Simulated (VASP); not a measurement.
Input of a VASP 6.6.1 run:

INCAR

```
SYSTEM = GeB16N15
ALGO     = Normal         ! electronic algorithm
EDIFF    = 1E-6           ! SCF threshold, eV
ENCUT    = 520            ! plane-wave cutoff, eV
GGA      = PE             ! functional
GGA_COMPAT= .FALSE.      
ISIF     = 2              ! what is computed and relaxed
ISMEAR   = -1             ! smearing method
LASPH    = .TRUE.         ! aspherical terms in the spheres
LCHARG   = .FALSE.        ! write CHGCAR
LREAL    = Auto         
LWAVE    = .FALSE.        ! write WAVECAR
NBANDS   = 90             ! bands
NELECT   = 138.0        
NELM     = 120            ! most SCF steps
PREC     = Accurate       ! precision mode
SIGMA    = 0.01           ! smearing width, eV
```

File KPOINTS:

```
Automatic mesh
0
Gamma
  1 1 1
  0.25 0.25 0.25
```

File POSCAR:

```
GeB16N15
1.0
   -3.6241103844      3.6241103844     -3.6241103844
    3.6241103844      3.6241103844      3.6241103844
    3.6241103844     -3.6241103844     -3.6241103844
B N Ge
16 15 1
Direct
    0.0017583966      0.0052595350      0.0012682914
   -0.0001596164      0.2505839828      0.7540210093
   -0.0001638354      0.5042865202      0.5002948741
    0.0017568993      0.7515405503      0.2549726361
    0.2470818880     -0.0031447680      0.7456227837
    0.2116572369      0.2505847742      0.5003147152
    0.2470956588      0.4959101289      0.2465938943
    0.2554715802      0.7515398289      0.0012643811
    0.5008015183     -0.0385701787      0.5002977888
    0.5007807424      0.2505692653      0.2111474021
    0.5007975720      0.5042916486     -0.0006526480
    0.5007925469      0.7496203642      0.7540192528
    0.7461291675     -0.0031245297      0.2465902465
    0.7545157682      0.2505867037     -0.0006534382
    0.7899470706      0.5397335395      0.7894432630
    0.7545164235      0.7496224898      0.5003104145
   -0.0136824927     -0.0049870163      0.2447285039
    0.0007937595      0.2505807512      0.0003014379
    0.0152917994      0.5094915323      0.7592156691
    0.0008013059      0.7505821456      0.5002983690
    0.2452211443     -0.0049951851     -0.0141908164
    0.2418891158      0.2505833211      0.7558888705
    0.2418861652      0.5061523059      0.5003017452
    0.2452185085      0.7360893689      0.2447208161
    0.5007968149     -0.0083347012      0.7558793114
    0.5008048873      0.5061570476      0.2414000674
    0.5008058553      0.7505890109      0.0003120647
    0.7563750037     -0.0083343831      0.5002980198
    0.7563780432      0.2505937504      0.2413964923
    0.7597078760      0.5094939113      0.0147895186
    0.7597126963      0.7650720636      0.7592207871
    0.5008022351      0.2505768660      0.5003062169
```

Potentials or basis: VASP PAW PBE potentials, release 64 (B, N, Ge_d).

The run is started by

```bash
$ cat potpaw_PBE.64/B/POTCAR potpaw_PBE.64/N/POTCAR potpaw_PBE.64/Ge_d/POTCAR > POTCAR
$ mpirun -np 1 vasp_std > vasp.out
```

(1) Estimate the largest force.

Answers

(1) 0.024 eV/Å.

Caveat: the k points lie up to 1.23 Å⁻¹ apart, too coarse for converged energies, forces and pressures; the cell carries a net charge on a neutralising background, which shifts energy and pressure.

The PBE single point behind this (32 atoms in its input) needed 2.2 min of wall time on one MPI rank of Intel Xeon 8259CL. The host was shared with other jobs, which can slow a run.
